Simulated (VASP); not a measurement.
Wanted: the native input for a VASP 6.6.1 run.

| Item | Value |
| --- | --- |
| Task | single point |
| Functional | PBEsol |
| Potentials or basis | VASP PAW PBE potentials, release 64 (Ti_sv, Co) |
| Cutoff | 520 eV |
| k mesh | 12 × 12 × 12 |
| Occupations | gaussian, width 0.1 eV |
| Spin | no spin polarisation |
| Dipole correction | no |
| Further INCAR settings | ALGO = Fast; EDIFF = 1e-07; NBANDS = 28 |

The structure of TiCo3 lies in POSCAR:

```
TiCo3
1.0
    3.6140000000      0.0000000000      0.0000000000
    0.0000000000      3.6140000000      0.0000000000
    0.0000000000      0.0000000000      3.6140000000
Ti Co
1 3
Direct
    0.0000000000      0.0000000000      0.0000000000
    0.0000000000      0.5000000000      0.5000000000
    0.5000000000      0.0000000000      0.5000000000
    0.5000000000      0.5000000000      0.0000000000
```

One way to write it, as run:

INCAR

```
PREC = Accurate
ENCUT = 520
EDIFF = 1E-7
ISMEAR = 0
SIGMA = 0.1
LREAL = False
LASPH = True
NELM = 100
ALGO = Fast
ISIF = 2
LWAVE = False
LCHARG = True
GGA = PS
LELF = True
LVHAR = True
NBANDS = 28
```

KPOINTS

```
Automatic mesh
0
Gamma
  12 12 12
```

Potentials or basis: VASP PAW PBE potentials, release 64 (Ti_sv, Co).

Command:

```sh
$ cat potpaw_PBE.64/Ti_sv/POTCAR potpaw_PBE.64/Co/POTCAR > POTCAR
$ mpirun -np 1 vasp_std > vasp.out
```

It gave:

```
Pressure               : -15.4 GPa
Band gap on the k mesh : zero (an odd number of electrons rules out a gap without spin polarisation)
```

Caveat: the cell stands under tension; the PAW data sets were made with another functional, which shifts forces and pressure a little; the run has no spin polarisation.

Wall time 7.7 min on 1 thread of Intel Xeon 8259CL (shared host), peak memory 0.23 GiB.
